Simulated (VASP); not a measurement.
A run of VASP 6.6.1:

Contents of INCAR:

```
SYSTEM = Li2B3
ALGO = Normal
EDIFF = 1E-6
ENCUT = 750
GGA = PE
GGA_COMPAT = .False.
ISIF = 2
ISMEAR = 0
LASPH = .True.
LCHARG = .True.
LELF = .True.
LREAL = .False.
LVHAR = .True.
LWAVE = .False.
NBANDS = 16
NELM = 120
PREC = Accurate
SIGMA = 0.2
```

Contents of KPOINTS:

```
k-points
0
Gamma
  5 5 5
  0 0 0
```

File POSCAR:

```
Li2B3
1.0
   -2.5958549895      1.6105705574      2.8741040060
    2.5958549895     -1.6105705574      2.8741040060
    2.5958549895      1.6105705574     -2.8741040060
Li B
2 3
Direct
    0.0000000000      0.0000000000      0.0000000000
    0.5000000000      0.0000000000      0.5000000000
    0.8619528106      0.3619528106      0.5000000000
    0.1380471894      0.6380471894      0.5000000000
    0.5000000000      0.5000000000      0.0000000000
```

Potentials or basis: VASP PAW PBE potentials, release 64 (Li_sv, B).

Command:

```sh
$ cat potpaw_PBE.64/Li_sv/POTCAR potpaw_PBE.64/B/POTCAR > POTCAR
$ mpirun -np 1 vasp_std > vasp.out
```

Hardware: 1 thread of AMD EPYC 7R13, on a shared host.

Task: Estimate the wall time of this run.

Result: Run time: 42 s on 1 thread of AMD EPYC 7R13 (shared host), peak memory 0.23 GiB. Counts: scf iterations 12, k points 27.
